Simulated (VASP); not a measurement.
In3GaAs4:

```
Ga In As
1.0
     5.95705    0.00000    0.00000
     0.00000    5.95705    0.00000
     0.00000    0.00000    5.95705
Ga In As
1 3 4
Direct
  0.00000 0.00000 0.00000
  0.00000 0.50000 0.50000
  0.50000 0.00000 0.50000
  0.50000 0.50000 0.00000
  0.25000 0.25000 0.25000
  0.25000 0.75000 0.75000
  0.75000 0.25000 0.75000
  0.75000 0.75000 0.25000
```

| Property | Result |
| --- | --- |
| Program | VASP 6.6.1 |
| Task | relaxation of the atoms |
| Functional | LDA |
| Potentials or basis | VASP PAW LDA potentials, release 64 (Ga_d, In_d, As) |
| Cutoff | 520 eV |
| k mesh | 5 × 5 × 5 |
| Occupations | gaussian, width 0.02 eV |
| Spin | no spin polarisation |

At the start: pressure -0.4 GPa; volume 26.42 Å³/atom.

Task: Where does the relaxation end?

Result: Over 3 steps the energy falls by 26.4 meV/atom at a fixed cell; space group P-43m (No. 215, to 0.1 Å) before and after.

The path:
```csv
step,energy change (eV),largest force (eV/Å),pressure (GPa)
1,0.0000,0.9685,-0.35
2,-0.1442,0.5668,-0.68
3,-0.2116,0.0046,-0.92
```

Final structure:
```yaml
crystal:
  lattice:
    - [5.95705, 0.00000, 0.00000]
    - [0.00000, 5.95705, 0.00000]
    - [0.00000, 0.00000, 5.95705]
  atoms:
    - { symbol: Ga, position: [0.00000, 0.00000, 0.00000] }
    - { symbol: In, position: [0.00000, 0.50000, 0.50000] }
    - { symbol: In, position: [0.50000, 0.00000, 0.50000] }
    - { symbol: In, position: [0.50000, 0.50000, 0.00000] }
    - { symbol: As, position: [0.23979, 0.23979, 0.23979] }
    - { symbol: As, position: [0.23979, 0.76021, 0.76021] }
    - { symbol: As, position: [0.76021, 0.23979, 0.76021] }
    - { symbol: As, position: [0.76021, 0.76021, 0.23979] }
```

Timing: the LDA relaxation behind this (8 atoms in its input) took 3.3 min on one MPI rank of Intel Xeon Platinum 8259CL (Skylake/Cascade Lake). Launch command: `mpirun -np 1 vasp_std > vasp.out`. The host was shared with other jobs, which can slow a run.
